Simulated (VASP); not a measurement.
# NbSi27C26 (a cell with a defect) in VASP: relaxation of the atoms with PBE

Aim: the relaxation of the atoms of NbSi27C26 (a cell with a defect) with PBE.

Program: VASP 6.6.1. These are calculated values, not measurements. Logs are shortened: lines on timing, memory, paths and dates and some standing lists are left out, and cuts for length are marked.

### Step 1. The cell of the first run

The cell holds a defect, 54 atoms: a = 9.245 Å, b = 9.245 Å, c = 9.245 Å, α = 60.00°, β = 60.00°, γ = 60.00°.

### Step 2. Relaxation of the atoms, PBE

INCAR

```
SYSTEM = NbSi27C26
ALGO     = Normal         ! electronic algorithm
EDIFF    = 1E-7           ! SCF threshold, eV
EDIFFG   = -0.03          ! ionic threshold
ENCUT    = 520            ! plane-wave cutoff, eV
GGA      = PE             ! functional
IBRION   = 2              ! ionic algorithm
ISIF     = 2              ! what is computed and relaxed
ISMEAR   = -1             ! smearing method
LASPH    = .True.         ! aspherical terms in the spheres
LCHARG   = .False.        ! write CHGCAR
LREAL    = Auto         
LUSENCCL = .False.      
LWAVE    = .False.        ! write WAVECAR
NELECT   = 224.0        
NELM     = 100            ! most SCF steps
NSW      = 60             ! ionic steps
PREC     = Accurate       ! precision mode
SIGMA    = 0.01           ! smearing width, eV
```

KPOINTS

```
k-points
0
Gamma
  3 3 3
  0 0 0
```

POSCAR

```
NbSi27C26
1.0
    0.0000000000      6.5370000000      6.5370000000
    6.5370000000      0.0000000000      6.5370000000
    6.5370000000      6.5370000000      0.0000000000
Si Nb C
27 1 26
Direct
    0.0000000000      0.0000000000      0.0000000000
    0.0000000000      0.0000000000      0.3333333333
    0.0000000000      0.0000000000      0.6666666667
    0.0000000000      0.3333333333      0.0000000000
    0.0000000000      0.3333333333      0.3333333333
    0.0000000000      0.3333333333      0.6666666667
    0.0000000000      0.6666666667      0.0000000000
    0.0000000000      0.6666666667      0.3333333333
    0.0000000000      0.6666666667      0.6666666667
    0.3333333333      0.0000000000      0.0000000000
    0.3333333333      0.0000000000      0.3333333333
    0.3333333333      0.0000000000      0.6666666667
    0.3333333333      0.3333333333      0.0000000000
    0.3333333333      0.3333333333      0.3333333333
    0.3333333333      0.3333333333      0.6666666667
    0.3333333333      0.6666666667      0.0000000000
    0.3333333333      0.6666666667      0.3333333333
    0.3333333333      0.6666666667      0.6666666667
    0.6666666667      0.0000000000      0.0000000000
    0.6666666667      0.0000000000      0.3333333333
    0.6666666667      0.0000000000      0.6666666667
    0.6666666667      0.3333333333      0.0000000000
    0.6666666667      0.3333333333      0.3333333333
    0.6666666667      0.3333333333      0.6666666667
    0.6666666667      0.6666666667      0.0000000000
    0.6666666667      0.6666666667      0.3333333333
    0.6666666667      0.6666666667      0.6666666667
    0.0833333333      0.0833333333      0.0833333333
    0.0833333333      0.0833333333      0.4166666667
    0.0833333333      0.0833333333      0.7500000000
    0.0833333333      0.4166666667      0.0833333333
    0.0833333333      0.4166666667      0.4166666667
    0.0833333333      0.4166666667      0.7500000000
    0.0833333333      0.7500000000      0.0833333333
    0.0833333333      0.7500000000      0.4166666667
    0.0833333333      0.7500000000      0.7500000000
    0.4166666667      0.0833333333      0.0833333333
    0.4166666667      0.0833333333      0.4166666667
    0.4166666667      0.0833333333      0.7500000000
    0.4166666667      0.4166666667      0.0833333333
    0.4166666667      0.4166666667      0.4166666667
    0.4166666667      0.4166666667      0.7500000000
    0.4166666667      0.7500000000      0.0833333333
    0.4166666667      0.7500000000      0.4166666667
    0.4166666667      0.7500000000      0.7500000000
    0.7500000000      0.0833333333      0.0833333333
    0.7500000000      0.0833333333      0.4166666667
    0.7500000000      0.0833333333      0.7500000000
    0.7500000000      0.4166666667      0.0833333333
    0.7500000000      0.4166666667      0.4166666667
    0.7500000000      0.4166666667      0.7500000000
    0.7500000000      0.7500000000      0.0833333333
    0.7500000000      0.7500000000      0.4166666667
    0.7500000000      0.7500000000      0.7500000000
```

Potentials or basis: VASP PAW PBE potentials, release 64 (Si, Nb_sv, C).

The run is started by

```console
> cat potpaw_PBE.64/Si/POTCAR potpaw_PBE.64/Nb_sv/POTCAR potpaw_PBE.64/C/POTCAR > POTCAR
> mpirun -np 1 vasp_std > vasp.out
```

OUTCAR:

```text
SYSTEM = NbSi27C26
   EDIFF = 1E-7
   EDIFFG = -0.03
   ENCUT = 520
   GGA = PE
   IBRION = 2
   ISIF = 2
   ISMEAR = -1
   LASPH = .True.
   LREAL = Auto
   NELECT = 224.0
   NELM = 100
   NSW = 60
   PREC = Accurate

 ion  position               nearest neighbor table
   1  0.000  0.000  0.000-  28 1.89  30 1.89  34 1.89  46 1.89   7 3.08   8 3.08  10 3.08  12 3.08
                            16 3.08  19 3.08  20 3.08  22 3.08   2 3.08   3 3.08   4 3.08   6 3.08
   2  0.000  0.000  0.333-  28 1.89  29 1.89  35 1.89  47 1.89  10 3.08  11 3.08  17 3.08  20 3.08
                            23 3.08   1 3.08   4 3.08   5 3.08   8 3.08  21 3.08   9 3.08   3 3.08
   3  0.000  0.000  0.667-  30 1.89  29 1.89  36 1.89  48 1.89  12 3.08  18 3.08  19 3.08  21 3.08
                            24 3.08   1 3.08   6 3.08   7 3.08   9 3.08  11 3.08   5 3.08   2 3.08
   4  0.000  0.333  0.000-  28 1.89  31 1.89  33 1.89  49 1.89  10 3.08  13 3.08  15 3.08  22 3.08
                            23 3.08   1 3.08   2 3.08   5 3.08   6 3.08   9 3.08  25 3.08   7 3.08
   5  0.000  0.333  0.333-  29 1.89  31 1.89  50 1.89  32 1.89  14 3.08  23 3.08   2 3.08   4 3.08
                            11 3.08  13 3.08   3 3.08   7 3.08  24 3.08  26 3.08   6 3.08   8 3.08
   6  0.000  0.333  0.667-  30 1.89  32 1.89  33 1.89  51 1.89  15 3.08  22 3.08  24 3.08   1 3.08
                             3 3.08   4 3.08  12 3.08  14 3.08  27 3.08   8 3.08   9 3.08   5 3.08
   7  0.000  0.667  0.000-  34 1.89  31 1.89  36 1.89  52 1.89  16 3.08  18 3.08  19 3.08  25 3.08
                            26 3.08   1 3.08   3 3.08   8 3.08   9 3.08  13 3.08   5 3.08   4 3.08
   8  0.000  0.667  0.333-  32 1.89  34 1.89  35 1.89  53 1.89  17 3.08  20 3.08  26 3.08   1 3.08
                             2 3.08   7 3.08  16 3.08  14 3.08  27 3.08   5 3.08   9 3.08   6 3.08
   9  0.000  0.667  0.667-  36 1.89  35 1.89  33 1.89  54 1.89  25 3.08  27 3.08   3 3.08   7 3.08
[... 62 lines left out ...]
  53  0.750  0.750  0.417-   8 1.89  20 1.89  26 1.89  27 1.89
  54  0.750  0.750  0.750-  27 1.89  21 1.89  25 1.89   9 1.89

  LATTYP: Found a face centered cubic cell.
 ALAT       =    13.0740000000

  Lattice vectors:

 A1 = (   0.0000000000,   6.5370000000,   6.5370000000)
 A2 = (   6.5370000000,   0.0000000000,   6.5370000000)
 A3 = (   6.5370000000,   6.5370000000,   0.0000000000)

Analysis of symmetry for initial positions (statically):
=====================================================================
 Subroutine PRICEL returns:
 Original cell was already a primitive cell.

 Routine SETGRP: Setting up the symmetry group for a
 face centered cubic supercell.

 Subroutine GETGRP returns: Found 24 space group operations
 (whereof  6 operations were pure point group operations)
 out of a pool of 48 trial point group operations.

The static configuration has the point symmetry C_3v.
 The point group associated with its full space group is T_d .

Analysis of symmetry for dynamics (positions and initial velocities):
=====================================================================
 Subroutine PRICEL returns:
 Original cell was already a primitive cell.

 Routine SETGRP: Setting up the symmetry group for a
 face centered cubic supercell.

 Subroutine GETGRP returns: Found 24 space group operations
 (whereof  6 operations were pure point group operations)
 out of a pool of 48 trial point group operations.

The dynamic configuration has the point symmetry C_3v.
 The point group associated with its full space group is T_d .

 Subroutine INISYM returns: Found 24 space group operations
 (whereof  6 operations are pure point group operations),
 and found     1 'primitive' translations

----------------------------------------------------------------------------------------

                                     Primitive cell

  volume of cell :     558.6830

  direct lattice vectors                    reciprocal lattice vectors
     0.000000000  6.537000000  6.537000000    -0.076487685  0.076487685  0.076487685
     6.537000000  0.000000000  6.537000000     0.076487685 -0.076487685  0.076487685
     6.537000000  6.537000000  0.000000000     0.076487685  0.076487685 -0.076487685

  length of vectors
[... 148 lines left out ...]
   number of dos      NEDOS =    301   number of ions     NIONS =     54
   total plane-waves  NPLWV = 343000
   dimension x,y,z NGX =    70 NGY =   70 NGZ =   70
   dimension x,y,z NGXF=   140 NGYF=  140 NGZF=  140
   ions per type =              27   1  26
   NGX,Y,Z   is equivalent  to a cutoff of  12.59, 12.59, 12.59 a.u.
   NGXF,Y,Z  is equivalent  to a cutoff of  25.18, 25.18, 25.18 a.u.
 SYSTEM =  NbSi27C26
   PREC   = accura    normal or accurate (medium, high low for compatibility)
   ISTART =      0    job   : 0-new  1-cont  2-samecut
   ICHARG =      2    charge: 1-file 2-atom 10-const
   ISPIN  =      1    spin polarized calculation?
   LNONCOLLINEAR =      F non collinear calculations
   LSORBIT =      F    spin-orbit coupling
   LASPH  =      T    aspherical Exc in radial PAW
   ENCUT  =  520.0 eV  38.22 Ry    6.18 a.u.  17.19 17.19 17.19*2*pi/ulx,y,z
   NELM   =    100;   NELMIN=  2; NELMDL= -5     # of ELM steps
   EDIFF  = 0.1E-06   stopping-criterion for ELM
   LREAL  =      T    real-space projection
   EDIFFG = -.3E-01   stopping-criterion for IOM
   NSW    =     60    number of steps for IOM
   IBRION =      2    ionic relax: 0-MD 1-quasi-New 2-CG
   NFREE  =      1    steps in history (QN), initial steepest desc. (CG)
   ISIF   =      2    stress and relaxation
   ISYM   =      2    0-nonsym 1-usesym 2-fastsym
   POTIM  = 0.5000    time-step for ionic-motion
   TEBEG  =    0.0;   TEEND  =   0.0 temperature during run
   PSTRESS=    0.0 pullay stress
   NELECT =     224.0000    total number of electrons
   NUPDOWN=      -1.0000    fix difference up-down
   EMIN   =  10.00;   EMAX   =-10.00  energy-range for DOS
   EFERMI =   0.00;   METHOD = LEGACY
   ISMEAR =    -1;   SIGMA  =   0.01  broadening in eV -4-tet -1-fermi 0-gaus
   EFERMI_NEDOS =   21; number of points for ismear=-14 and -15
   IALGO  =     38    algorithm
   IMIX   =      4    mixing-type and parameters
     AMIX     =   0.40;   BMIX     =  1.00
     AMIX_MAG =   1.60;   BMIX_MAG =  1.00
  volume/ion in A,a.u.               =      10.35        69.82
  Fermi-wavevector in a.u.,A,eV,Ry     =   1.207172  2.281224 19.827271  1.457263
  Thomas-Fermi vector in A             =   2.342817
   LORBIT       =      0    0 simple, 1 ext, 2 COOP (PROOUT), +10 PAW based schemes
   GGA     = PE    functional components
   LHFCALC =     F    Hartree Fock is set to
   AEXX    =    0.0000 exact exchange contribution
   IVDW    =     0    specifies the selected vdW correction
   LEPSILON=     F    determine dielectric tensor
   LRPA    =     F    only Hartree local field effects (RPA)
 conjugate gradient relaxation of ions
 non-spin polarized calculation
  energy-cutoff  :      520.00
  volume of cell :      558.68
 maximum number of plane-waves:     15070
 NGX is ok and might be reduce to    70

--------------------------------------- Ionic step        1  -------------------------------------------

 number of electron     224.0000000 magnetization

 Free energy of the ion-electron system (eV)
  ---------------------------------------------------
  ext. energy  EPLUGINS =         0.00000000
  ---------------------------------------------------
  free energy    TOTEN  =      -393.41050649 eV

  energy without entropy =     -393.39874885  energy(sigma->0) =     -393.40462767

------------------------ aborting loop because EDIFF is reached ----------------------------------------

  FORCE on cell =-STRESS in cart. coord.  units (eV):
  Direction    XX          YY          ZZ          XY          YZ          ZX
  --------------------------------------------------------------------------------------
  -------------------------------------------------------------------------------------
  Total       39.6590882     39.6590882     39.6590882      0.0000000     -0.0000000      0.0000000
  in kB      113.7333567    113.7333567    113.7333567      0.0000000     -0.0000000      0.0000000
  external PRESSURE =     113.7333567 kB  Pullay stress =       0.0000000 kB
[... 245 lines left out ...]
  FREE ENERGIE OF THE ION-ELECTRON SYSTEM (eV)
  ---------------------------------------------------
  free  energy   TOTEN  =      -405.5814208114 eV

  energy  without entropy=     -405.5773777221  energy(sigma->0) =     -405.57939927

[... ionic steps 4 to 8 ...]

--------------------------------------- Ionic step        9  -------------------------------------------

 number of electron     223.9999998 magnetization

------------------------ aborting loop because EDIFF is reached ----------------------------------------
[... 171 lines left out ...]
--------------------------------------- Ionic step       11  -------------------------------------------

 number of electron     223.9999998 magnetization

 Free energy of the ion-electron system (eV)
  ---------------------------------------------------
  ext. energy  EPLUGINS =         0.00000000
  ---------------------------------------------------
  free energy    TOTEN  =      -406.06769569 eV

  energy without entropy =     -406.06358402  energy(sigma->0) =     -406.06563986

 E-fermi :   9.5362     XC(G=0): -11.4538

 val. band max:        9.5283188227   @ k =   0.0000   0.0000   0.0000
 cond. band min:       9.8422605437   @ k =   0.3333   0.3333   0.0000
 fundamental gap:      0.3139417210
 Fermi energy:         9.5361737638

 k-point     1 :       0.0000    0.0000    0.0000
  band No.  band energies     occupation
      1     -44.5229      2.00000
      2     -20.8212      2.00000
      3     -20.8212      2.00000
      4     -20.8212      2.00000
      5      -7.0912      2.00000
      6      -5.2573      2.00000
[... 497 lines left out ...]
    123      12.9122      0.00000
    124      12.9470      0.00000
 [bands above 124 left out]

------------------------ aborting loop because EDIFF is reached ----------------------------------------

  FORCE on cell =-STRESS in cart. coord.  units (eV):
  Direction    XX          YY          ZZ          XY          YZ          ZX
  --------------------------------------------------------------------------------------
  -------------------------------------------------------------------------------------
  Total       25.1277471     25.1277471     25.1277471     -0.0000000     -0.0000000      0.0000000
  in kB       72.0607344     72.0607344     72.0607344     -0.0000000     -0.0000000      0.0000000
  external PRESSURE =      72.0607344 kB  Pullay stress =       0.0000000 kB
[... 69 lines left out ...]
  FREE ENERGIE OF THE ION-ELECTRON SYSTEM (eV)
  ---------------------------------------------------
  free  energy   TOTEN  =      -406.0676956866 eV

  energy  without entropy=     -406.0635840238  energy(sigma->0) =     -406.06563986

 reached required accuracy - stopping structural energy minimisation
```

It took 19 min on 1 × NVIDIA H100 80GB with 1 thread of AMD EPYC 7R13 (Zen 3), shared host; peak memory 1.7 GiB.

What came out:

* Free energy: -406.0677 eV
* Energy gained by relaxing: 234.4 meV/atom
* Ionic steps: 11
* Largest force after relaxing: 0.009 eV/Å

Forces in eV/Å, atoms in the order of the input:
```
Si   0.000  0.000  0.000
Si   0.000  0.000  0.000
Si   0.000  0.000 -0.008
Si   0.000  0.000  0.000
Si  -0.002 -0.002 -0.002
Si   0.002  0.002 -0.002
Si   0.000 -0.008  0.000
Si   0.002 -0.002  0.002
Si   0.008  0.000  0.000
Si   0.000  0.000  0.000
Si  -0.002 -0.002 -0.002
Si   0.002  0.002 -0.002
Si  -0.002 -0.002 -0.002
Si   0.000  0.000  0.000
Si   0.002  0.002 -0.002
Si   0.002 -0.002  0.002
Si   0.002 -0.002  0.002
Si   0.005 -0.005 -0.005
Si  -0.008  0.000  0.000
Si  -0.002  0.002  0.002
Si   0.000  0.008  0.000
Si  -0.002  0.002  0.002
Si  -0.002  0.002  0.002
Si  -0.005  0.005 -0.005
Si   0.000  0.000  0.008
Si  -0.005 -0.005  0.005
Si   0.005  0.005  0.005
Nb   0.000  0.000  0.000
C   -0.003 -0.003  0.000
C    0.003  0.003  0.000
C   -0.003  0.000 -0.003
C    0.002 -0.002 -0.002
C    0.000  0.003 -0.003
C    0.003  0.000  0.003
C    0.000 -0.003  0.003
C   -0.004  0.004  0.004
C    0.000 -0.003 -0.003
C   -0.002  0.002 -0.002
C    0.003  0.000 -0.003
C   -0.002 -0.002  0.002
C    0.002  0.002  0.002
C    0.000  0.000 -0.007
C    0.003 -0.003  0.000
C    0.000 -0.007  0.000
C    0.007  0.000  0.000
C    0.000  0.003  0.003
C   -0.003  0.000  0.003
C    0.004 -0.004  0.004
C   -0.003  0.003  0.000
C   -0.007  0.000  0.000
C    0.000  0.007  0.000
C    0.004  0.004 -0.004
C    0.000  0.000  0.007
C   -0.004 -0.004 -0.004
```

The path:
```
step  energy change (eV)  largest force (eV/Å)  pressure (GPa)
   1              0.0000               15.3049           11.37
   2            -10.1485                2.8818            5.52
   3            -12.1709                1.3509            7.06
   4            -12.1770                1.3518            7.14
   5            -12.5832                0.4461            7.14
   6            -12.6199                0.3253            7.07
   7            -12.6510                0.1317            7.19
   8            -12.6528                0.1184            7.16
   9            -12.6567                0.0451            7.19
  10            -12.6569                0.0344            7.18
  11            -12.6572                0.0085            7.21
```

Final structure:
```
Si Nb C
1.0
     0.00000    6.53700    6.53700
     6.53700    0.00000    6.53700
     6.53700    6.53700    0.00000
Si Nb C
27 1 26
Direct
  0.98005 0.98005 0.98005
  0.98005 0.98005 0.39317
  0.99956 0.99956 0.66710
  0.98005 0.39317 0.98005
  0.99882 0.33467 0.33467
  0.99882 0.33467 0.66517
  0.99956 0.66710 0.99956
  0.99882 0.66517 0.33467
  0.99956 0.66710 0.66710
  0.39317 0.98005 0.98005
  0.33467 0.99882 0.33467
  0.33467 0.99882 0.66517
  0.33467 0.33467 0.99882
  0.33333 0.33333 0.33333
  0.33467 0.33467 0.66517
  0.33467 0.66517 0.99882
  0.33467 0.66517 0.33467
  0.33380 0.66651 0.66651
  0.66710 0.99956 0.99956
  0.66517 0.99882 0.33467
  0.66710 0.99956 0.66710
  0.66517 0.33467 0.99882
  0.66517 0.33467 0.33467
  0.66651 0.33380 0.66651
  0.66710 0.66710 0.99956
  0.66651 0.66651 0.33380
  0.66651 0.66651 0.66651
  0.08333 0.08333 0.08333
  0.08575 0.08575 0.42034
  0.08575 0.08575 0.74148
  0.08575 0.42034 0.08575
  0.08356 0.41659 0.41659
  0.08575 0.42034 0.74148
  0.08575 0.74148 0.08575
  0.08575 0.74148 0.42034
  0.08388 0.74982 0.74982
  0.42034 0.08575 0.08575
  0.41659 0.08356 0.41659
  0.42034 0.08575 0.74148
  0.41659 0.41659 0.08356
  0.41659 0.41659 0.41659
  0.41662 0.41662 0.75004
  0.42034 0.74148 0.08575
  0.41662 0.75004 0.41662
  0.41662 0.75004 0.75004
  0.74148 0.08575 0.08575
  0.74148 0.08575 0.42034
  0.74982 0.08388 0.74982
  0.74148 0.42034 0.08575
  0.75004 0.41662 0.41662
  0.75004 0.41662 0.75004
  0.74982 0.74982 0.08388
  0.75004 0.75004 0.41662
  0.74982 0.74982 0.74982
```

Caveat: the cell carries a net charge on a neutralising background, which shifts energy and pressure; the cell is charged against a uniform background, so pressure and absolute levels hang on convention.
